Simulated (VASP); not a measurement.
# Al15GaO23 (a cell with a defect) in VASP: a series of runs, part 2 of 2

VASP 6.6.1.

## Step 3: Relaxation of the atoms, PBE

Input file INCAR:

```
  ALGO = Normal
  EDIFF = 1E-7
  EDIFFG = -0.02
  ENCUT = 520
  GGA = PE
  GGA_COMPAT = F
  IBRION = 2
  ISIF = 2
  ISMEAR = -1
  LASPH = T
  LCHARG = F
  LREAL = Auto
  LWAVE = F
  NELECT = 194.0
  NELM = 120
  NELMIN = 4
  NSW = 90
  PREC = Accurate
  SIGMA = 0.01
```

Input file KPOINTS:

```
k-points
0
Gamma
  1 1 1
```

Input file POSCAR:

```
Al15GaO23
1.0
    2.4039417600      1.3879164200      4.3742070900
   -4.8078835200      2.7758328500      8.7484141900
    0.0000000000     -5.5516656900      8.7484141900
Al Ga O
15 1 23
Direct
    0.6478877100      0.3239438500      0.3239438500
    0.1481580800      0.0725172700      0.0781078900
    0.3743187600      0.1721559300      0.1716414800
    0.6488499100      0.3239289800      0.8238647800
    0.8558697000      0.4246995400      0.9252382800
    0.1478877100      0.0739438500      0.5739438500
    0.3521122900      0.1760561500      0.6760561500
    0.6397187900      0.8277933600      0.3260500300
    0.8521122900      0.9260561500      0.4260561500
    0.1564774900      0.5761567700      0.0678150300
    0.3448845900      0.6807597100      0.1745208500
    0.6479861000      0.8198067100      0.8255559200
    0.8481077200      0.9241427600      0.9309290500
    0.1478877100      0.5739438500      0.5739438500
    0.3471685300      0.6724456400      0.6793494400
    0.8521122900      0.4260561500      0.4260561500
    0.4371659300      0.0300358200      0.3800807500
    0.9438508600      0.1250000000      0.2780745700
    0.0561491400      0.3750000000      0.2219254300
    0.7628076700      0.2136934200      0.0293010700
    0.5561491400      0.4719254300      0.1250000000
    0.4438508600      0.0280745700      0.8750000000
    0.9438508600      0.1250000000      0.7780745700
    0.0561491400      0.3750000000      0.7219254300
    0.2500000000      0.2780730000      0.4719270000
    0.2515607400      0.2852750900      0.9664560200
    0.5410380500      0.4770425000      0.6271540200
    0.4438508600      0.5280745700      0.3750000000
    0.9389086500      0.6363319400      0.2676589900
    0.0501043700      0.8730671900      0.2283144300
    0.7491973800      0.7122597200      0.0376207200
    0.2464193700      0.7835240200      0.4643858600
    0.5557101500      0.9778571200      0.1224926900
    0.4495510700      0.5220531600      0.8775710400
    0.9392108900      0.6281065800      0.7730345600
    0.0462575100      0.8657575200      0.7311215200
    0.7347387700      0.7196474500      0.5356585700
    0.2492583300      0.7859724400      0.9637043400
    0.5561491400      0.9719254300      0.6250000000
```

Potentials or basis: VASP PAW PBE potentials, release 64 (Al, Ga_d, O).

The run is started by

```console
$ cat potpaw_PBE.64/Al/POTCAR potpaw_PBE.64/Ga_d/POTCAR potpaw_PBE.64/O/POTCAR > POTCAR
$ mpirun -np 1 vasp_gam > vasp.out
```

OUTCAR:

```text
EDIFF = 1E-7
   EDIFFG = -0.02
   ENCUT = 520
   GGA = PE
   IBRION = 2
   ISIF = 2
   ISMEAR = -1
   LASPH = T
   LREAL = Auto
   NELECT = 194.0
   NELM = 120
   NELMIN = 4
   NSW = 90
   PREC = Accurate

 ion  position               nearest neighbor table
   1  0.648  0.324  0.324-  18 1.87  21 1.87  25 1.87  19 1.99  28 1.99  16 2.68   7 2.82  11 2.86
                             3 2.91   9 3.25   5 3.26
   2  0.148  0.073  0.078-  20 1.83  30 1.89  22 1.90  18 1.96  33 1.97  26 2.05   3 2.68   9 2.79
                            13 2.80   5 2.82   3 3.17  11 3.22   7 3.29
   3  0.374  0.172  0.172-  20 1.82  17 1.89  33 1.91  19 1.93  26 2.04  18 2.06   2 2.68   8 2.76
                             4 2.78   1 2.91   2 3.17   6 3.28  10 3.29
   4  0.649  0.324  0.824-  26 1.84  23 1.87  27 1.89  34 1.96  24 1.99  20 2.02   5 2.67   3 2.78
                            15 2.79   7 2.82   5 3.24  13 3.26
   5  0.856  0.425  0.925-  26 1.84  21 1.89  35 1.90  34 1.97  24 1.98  20 2.02   4 2.67  10 2.80
                            14 2.81   2 2.82  12 3.23   4 3.24   1 3.26
   6  0.148  0.074  0.574-  17 1.82  36 1.97  25 1.99  39 1.99  23 1.99   7 2.68   9 2.82  16 2.82
                            13 2.86   7 3.25   3 3.28  15 3.28
   7  0.352  0.176  0.676-  24 1.87  22 1.87  25 1.99  23 1.99  39 1.99   6 2.68   4 2.82   1 2.82
                            12 2.85  14 3.25   6 3.25   2 3.29
   8  0.640  0.828  0.326-  32 1.85  29 1.87  33 1.90  30 1.98  17 1.99  37 2.01   9 2.66   3 2.76
                            11 2.83  15 2.84   9 3.23  13 3.23
   9  0.852  0.926  0.426-  32 1.83  39 1.87  18 1.87  30 1.95  17 1.99  37 2.04   8 2.66   2 2.79
[... 36 lines left out ...]
  38  0.249  0.786  0.964-  12 1.82  13 1.83  10 2.01  11 2.03
  39  0.556  0.972  0.625-   9 1.87  12 1.89   6 1.99   7 1.99

  LATTYP: Found a base centered monoclinic cell.
 ALAT       =    14.1357249055
 B/A-ratio  =     0.6802457681
 C/A-ratio  =     0.3664920511
 COS(beta)  =    -0.1016821385

  Lattice vectors:

 A1 = (   7.2118252800,  -1.3879164300,  -4.3742071000)
 A2 = (   2.4039417600,   6.9395821100,  -4.3742071000)
 A3 = (   2.4039417600,   1.3879164200,   4.3742070900)

Analysis of symmetry for initial positions (statically):
=====================================================================
 Subroutine PRICEL returns:
 Original cell was already a primitive cell.

 Routine SETGRP: Setting up the symmetry group for a
 base centered monoclinic supercell.

 Subroutine GETGRP returns: Found  1 space group operations
 (whereof  1 operations were pure point group operations)
 out of a pool of  4 trial point group operations.

The static configuration has the point symmetry C_1 .

Analysis of symmetry for dynamics (positions and initial velocities):
=====================================================================
 Subroutine PRICEL returns:
 Original cell was already a primitive cell.

 Routine SETGRP: Setting up the symmetry group for a
 base centered monoclinic supercell.

 Subroutine GETGRP returns: Found  1 space group operations
 (whereof  1 operations were pure point group operations)
 out of a pool of  4 trial point group operations.

The dynamic configuration has the point symmetry C_1 .

 Subroutine INISYM returns: Found  1 space group operations
 (whereof  1 operations are pure point group operations),
 and found     1 'primitive' translations

----------------------------------------------------------------------------------------

                                     Primitive cell

  volume of cell :     350.2659

[... 137 lines left out ...]
   NELM   =    120;   NELMIN=  4; NELMDL= -5     # of ELM steps
   EDIFF  = 0.1E-06   stopping-criterion for ELM
   LREAL  =      T    real-space projection
   EDIFFG = -.2E-01   stopping-criterion for IOM
   NSW    =     90    number of steps for IOM
   IBRION =      2    ionic relax: 0-MD 1-quasi-New 2-CG
   NFREE  =      1    steps in history (QN), initial steepest desc. (CG)
   ISIF   =      2    stress and relaxation
   ISYM   =      2    0-nonsym 1-usesym 2-fastsym
   POTIM  = 0.5000    time-step for ionic-motion
   TEBEG  =    0.0;   TEEND  =   0.0 temperature during run
   PSTRESS=    0.0 pullay stress
   NELECT =     194.0000    total number of electrons
   NUPDOWN=      -1.0000    fix difference up-down
   EMIN   =  10.00;   EMAX   =-10.00  energy-range for DOS
   EFERMI =   0.00;   METHOD = LEGACY
   ISMEAR =    -1;   SIGMA  =   0.01  broadening in eV -4-tet -1-fermi 0-gaus
   EFERMI_NEDOS =   21; number of points for ismear=-14 and -15
   IALGO  =     38    algorithm
   IMIX   =      4    mixing-type and parameters
     AMIX     =   0.40;   BMIX     =  1.00
     AMIX_MAG =   1.60;   BMIX_MAG =  1.00
  volume/ion in A,a.u.               =       8.98        60.61
  Fermi-wavevector in a.u.,A,eV,Ry     =   1.344444  2.540631 24.592943  1.807530
  Thomas-Fermi vector in A             =   2.472437
   LORBIT       =      0    0 simple, 1 ext, 2 COOP (PROOUT), +10 PAW based schemes
   GGA     = PE    functional components
   LHFCALC =     F    Hartree Fock is set to
   AEXX    =    0.0000 exact exchange contribution
   IVDW    =     0    specifies the selected vdW correction
   LEPSILON=     F    determine dielectric tensor
   LRPA    =     F    only Hartree local field effects (RPA)
 conjugate gradient relaxation of ions
 non-spin polarized calculation
  energy-cutoff  :      520.00
  volume of cell :      350.27
 maximum number of plane-waves:      4692
 NGX is ok and might be reduce to    40
   NGX = 19   NGY = 39   NGZ = 39

--------------------------------------- Ionic step        1  -------------------------------------------

 number of electron     194.0000014 magnetization

 Free energy of the ion-electron system (eV)
  ---------------------------------------------------
  ext. energy  EPLUGINS =         0.00000000
  ---------------------------------------------------
  free energy    TOTEN  =      -296.30472060 eV

  energy without entropy =     -296.30471654  energy(sigma->0) =     -296.30471857

------------------------ aborting loop because EDIFF is reached ----------------------------------------

  FORCE on cell =-STRESS in cart. coord.  units (eV):
  Direction    XX          YY          ZZ          XY          YZ          ZX
  --------------------------------------------------------------------------------------
  -------------------------------------------------------------------------------------
  Total      -18.4189082    -14.8742303    -21.3709121     -3.6347478      0.0288231      2.8142314
  in kB      -84.2513031    -68.0373275    -97.7542844    -16.6259714      0.1318421     12.8727862
  external PRESSURE =     -83.3476383 kB  Pullay stress =       0.0000000 kB
[... 200 lines left out ...]
  FREE ENERGIE OF THE ION-ELECTRON SYSTEM (eV)
  ---------------------------------------------------
  free  energy   TOTEN  =      -298.3780880994 eV

  energy  without entropy=     -298.3780880994  energy(sigma->0) =     -298.37808810

[... ionic steps 4 to 17 ...]

--------------------------------------- Ionic step       18  -------------------------------------------

 number of electron     194.0000000 magnetization

------------------------ aborting loop because EDIFF is reached ----------------------------------------
[... 141 lines left out ...]
--------------------------------------- Ionic step       20  -------------------------------------------

 number of electron     194.0000001 magnetization

 Free energy of the ion-electron system (eV)
  ---------------------------------------------------
  ext. energy  EPLUGINS =         0.00000000
  ---------------------------------------------------
  free energy    TOTEN  =      -299.20277444 eV

  energy without entropy =     -299.20277444  energy(sigma->0) =     -299.20277444

 E-fermi :   6.0193     XC(G=0): -11.3844

 val. band max:        5.7785310644   @ k =   0.0000   0.0000   0.0000
 cond. band min:       8.9208675424   @ k =   0.0000   0.0000   0.0000
 fundamental gap:      3.1423364779
 Fermi energy:         6.0193264321

 k-point     1 :       0.0000    0.0000    0.0000
  band No.  band energies     occupation
      1     -13.3689      2.00000
      2     -12.6072      2.00000
      3     -12.3487      2.00000
      4     -12.2239      2.00000
      5     -12.1419      2.00000
      6     -12.1119      2.00000
[... 101 lines left out ...]
    108      15.0692      0.00000
    109      15.1019      0.00000
 [bands above 109 left out]

------------------------ aborting loop because EDIFF is reached ----------------------------------------

  FORCE on cell =-STRESS in cart. coord.  units (eV):
  Direction    XX          YY          ZZ          XY          YZ          ZX
  --------------------------------------------------------------------------------------
  -------------------------------------------------------------------------------------
  Total      -13.3243488    -10.3199032    -19.6274546     -3.7027435      1.3614489      1.9341004
  in kB      -60.9478988    -47.2050398    -89.7794056    -16.9369956      6.2275053      8.8469130
  external PRESSURE =     -65.9774481 kB  Pullay stress =       0.0000000 kB
[... 54 lines left out ...]
  FREE ENERGIE OF THE ION-ELECTRON SYSTEM (eV)
  ---------------------------------------------------
  free  energy   TOTEN  =      -299.2027744437 eV

  energy  without entropy=     -299.2027744437  energy(sigma->0) =     -299.20277444

 reached required accuracy - stopping structural energy minimisation
```

Wall time 35 min (1 thread of AMD EPYC 9755, shared host); peak memory 0.56 GiB.

What came out:

- Free energy: -299.2028 eV
- Energy gained by relaxing: 74.3 meV/atom
- Ionic steps: 20
- Largest force after relaxing: 0.018 eV/Å

Forces on the atoms (eV/Å):
```
Al   0.011  0.001  0.007
Al   0.001 -0.003 -0.002
Al   0.002 -0.006  0.001
Al   0.003  0.006  0.003
Al  -0.005 -0.002 -0.005
Al   0.001 -0.008  0.010
Al   0.001  0.006 -0.008
Al   0.003 -0.001 -0.003
Al  -0.005  0.003  0.004
Al  -0.009  0.002 -0.003
Al  -0.004  0.005  0.007
Al   0.004  0.001 -0.002
Al   0.005  0.001 -0.001
Al   0.001  0.002 -0.002
Al  -0.007 -0.001  0.000
Ga  -0.003  0.000  0.009
O    0.003  0.002 -0.003
O   -0.011  0.011  0.010
O    0.000  0.002  0.003
O    0.004  0.002  0.005
O    0.004  0.005 -0.003
O   -0.003 -0.005  0.006
O   -0.005  0.000 -0.001
O    0.001 -0.002  0.000
O   -0.001  0.006  0.005
O    0.003 -0.005 -0.006
O    0.001  0.003 -0.009
O   -0.002  0.006  0.000
O   -0.001  0.000  0.004
O    0.000 -0.004  0.003
O    0.006 -0.007  0.003
O   -0.002  0.001  0.006
O    0.001 -0.001  0.003
O    0.003 -0.006 -0.006
O    0.003 -0.006 -0.003
O    0.009 -0.007 -0.008
O   -0.006 -0.004 -0.016
O   -0.002  0.000 -0.001
O   -0.004  0.004 -0.007
```

Step by step:
| step | energy change (eV) | largest force (eV/Å) | pressure (GPa) |
| --- | --- | --- | --- |
| 1 | 0.0000 | 4.1602 | -8.33 |
| 2 | -2.0086 | 2.6931 | -6.54 |
| 3 | -2.0734 | 2.1727 | -6.99 |
| 4 | -2.6100 | 0.8998 | -6.58 |
| 5 | -2.6221 | 0.7394 | -6.67 |
| 6 | -2.7925 | 0.4848 | -6.72 |
| 7 | -2.7927 | 0.5111 | -6.72 |
| 8 | -2.8565 | 0.2735 | -6.64 |
| 9 | -2.8598 | 0.2729 | -6.60 |
| 10 | -2.8802 | 0.1994 | -6.62 |
| 11 | -2.8805 | 0.2141 | -6.62 |
| 12 | -2.8926 | 0.1177 | -6.62 |
| 13 | -2.8926 | 0.1180 | -6.62 |
| 14 | -2.8961 | 0.0663 | -6.62 |
| 15 | -2.8961 | 0.0641 | -6.62 |
| 16 | -2.8974 | 0.0326 | -6.60 |
| 17 | -2.8975 | 0.0341 | -6.60 |
| 18 | -2.8979 | 0.0314 | -6.60 |
| 19 | -2.8979 | 0.0253 | -6.60 |
| 20 | -2.8981 | 0.0182 | -6.60 |

Final structure:
```xyz
39
Lattice="2.4039 1.3879 4.3742 -4.8079 2.7758 8.7484 0.0000 -5.5517 8.7484" Properties=species:S:1:pos:R:3 pbc="T T T"
Al   -0.0667    0.1391    8.3921
Al   -0.0302   -0.0054    1.9502
Al    0.0058   -0.0293    4.6247
Al   -0.0699   -2.8437   12.8522
Al   -0.0261   -2.7467   15.5306
Al    0.2866   -2.8069    6.4200
Al   -0.1094   -3.0125    8.8955
Al   -2.4380    1.4150   12.9066
Al   -2.3290    1.4344   15.5970
Al   -2.4207    1.4312    6.2986
Al   -2.4436    1.4144    9.0163
Al   -2.3664   -1.3979   17.2536
Al   -2.4256   -1.4223   19.9202
Al   -2.3956   -1.4049   10.6608
Al   -2.3959   -1.3820   13.3549
Ga   -0.0364    0.1027   11.3824
O     0.9505   -1.4401    5.4783
O     1.6306    0.1107    7.6953
O    -1.6485   -0.2437    5.4696
O     0.7589    1.4413    5.4340
O    -1.0038    1.4502    7.6096
O     0.9241   -4.1920    9.8268
O     1.5890   -2.6060   11.8743
O    -1.6480   -2.9437    9.8152
O    -0.6322   -1.5228    7.6966
O    -0.8167   -4.2698   12.0205
O    -0.9464   -1.4167   11.9892
O    -1.4006   -0.0998    9.7623
O    -0.8056    1.6457   12.0591
O    -4.0730    1.2459    9.8785
O    -1.6452    2.8434    9.8328
O    -3.1134   -0.0470   12.0261
O    -3.3891    2.8056   12.0362
O    -1.4575   -2.8049   14.1857
O    -0.7453   -1.2268   16.3859
O    -4.0438   -1.5191   14.2310
O    -1.6363    0.0593   14.2220
O    -3.2014   -2.7936   16.4022
O    -3.3121    0.0765   16.5429
```

Levels at points of the mesh, in eV from the Fermi level:
```
           k point  band 93  band 94  band 95  band 96  band 97  band 98  band 99  band 100  band 101  band 102
(0.00, 0.00, 0.00)    -0.59    -0.50    -0.42    -0.26    -0.24     2.90     5.80      6.46      7.21      7.91
```

Caveat: the k points lie up to 1.22 Å⁻¹ apart, too coarse for converged energies, forces and pressures; the cell carries a net charge on a neutralising background, which shifts energy and pressure; the cell is charged against a uniform background, so pressure and absolute levels hang on convention.
